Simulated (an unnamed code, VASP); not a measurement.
## One calculation of Ti7PbO16, two programs

```
Pb Ti O
1.0
    -4.64035    4.64035    0.00000
     4.64035    4.64035    0.00000
     0.00000   -4.64035   -6.01223
Pb Ti O
1 7 16
Direct
  0.25000 0.75000 0.50000
  0.00000 0.50000 0.00000
  0.75000 0.25000 0.50000
  0.50000 0.00000 0.00000
  0.62500 0.62500 0.25000
  0.37500 0.37500 0.75000
  0.12500 0.12500 0.25000
  0.87500 0.87500 0.75000
  0.12500 0.81935 0.25000
  0.87500 0.56935 0.75000
  0.62500 0.31935 0.25000
  0.37500 0.06935 0.75000
  0.94435 0.75000 0.50000
  0.69435 0.50000 0.00000
  0.44435 0.25000 0.50000
  0.19435 0.00000 0.00000
  0.55565 0.75000 0.50000
  0.30565 0.50000 0.00000
  0.05565 0.25000 0.50000
  0.80565 0.00000 0.00000
  0.12500 0.43065 0.25000
  0.87500 0.18065 0.75000
  0.62500 0.93065 0.25000
  0.37500 0.68065 0.75000
```

Alike in both runs: task relaxation of the atoms; functional PBE; k mesh 2 × 2 × 2; occupations gaussian, width 0.01 eV; no spin polarisation; Hubbard terms Ti d U = 4.0 eV.

```csv
,VASP,unnamed code
version,VASP 6.6.1,unnamed code
potentials or method,"VASP PAW PBE potentials, release 64 (Pb_d, Ti_sv, O)","scalar-relativistic, plane waves, PAW"
plane-wave cutoff (eV),520,420
valence electrons in the cell,194,194
```

VASP gave:

* gap on the k mesh at the Fermi level, each at its own relaxed structure (eV): 1.83

Problem. Estimate the unnamed code's values.

Solution. gap on the k mesh at the Fermi level, each at its own relaxed structure (eV): 1.84.

The programs project onto different local orbitals, so the same U acts differently, and such runs can settle in different states.

The k mesh is coarse, so the values compare programs but aren't converged. Neither program's run includes spin-orbit coupling.

Run times:

- unnamed code: 23 s of wall time on 4 threads of an Intel Xeon at 2.6 GHz (Ice Lake), started by `dft run input.yaml --threads 4 --pin off --max-ram 10240MiB --backend cpu --events-out ev --progress --plain --runs-dir out`.

Each run was timed once on a shared host, so it is rough. The unnamed code's time covers its whole relaxation, of 6 steps. The unnamed code was a development build. These times show the scale of the cost.
